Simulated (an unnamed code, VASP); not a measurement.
## One calculation of BPt, two programs

```
CELL_PARAMETERS angstrom
3.22401 0.00000 0.00000
-1.61201 2.79207 0.00000
0.00000 0.00000 5.25603
ATOMIC_POSITIONS crystal
B 0.66667 0.33333 0.75000
B 0.33333 0.66667 0.25000
Pt 0.00000 0.00000 0.00000
Pt 0.00000 0.00000 0.50000
```

Alike in both runs: functional PBE; k mesh 18 × 18 × 10; occupations gaussian, width 0.1 eV; no spin polarisation.

The unnamed code relaxed the structure, and its values are those at the end. VASP's run is a single point on that final structure, the one shown.

|  | VASP | unnamed code |
| --- | --- | --- |
| version | VASP 6.6.1 | unnamed code |
| potentials or method | VASP PAW PBE potentials, release 64 (B, Pt_sv_GW) | scalar-relativistic, plane waves, PAW |
| plane-wave cutoff (eV) | 570 | 420 |
| valence electrons in the cell | 42 | 42 |

|  | VASP | unnamed code | unnamed code less VASP |
| --- | --- | --- | --- |
| gap on the k mesh at the Fermi level (eV) | none | none | - |
| pressure (GPa) | -1.0 | 0.0 | +0.99 |

A gap of «none» marks a metal or a gap that the smearing closes.

Spin-orbit coupling is off throughout.

Cost of the runs:

- unnamed code: 49 s of wall time on 1 thread of an Intel Xeon Platinum 8259CL (Skylake/Cascade Lake), started by `dft run input.yaml --threads 1 --pin off --max-ram 2560MiB --backend cpu --events-out ev --progress --plain --runs-dir out`.

Each time is that of a single run on a shared host, so it is rough. The unnamed code's time covers its whole relaxation, of 4 steps. The unnamed code was a development build.
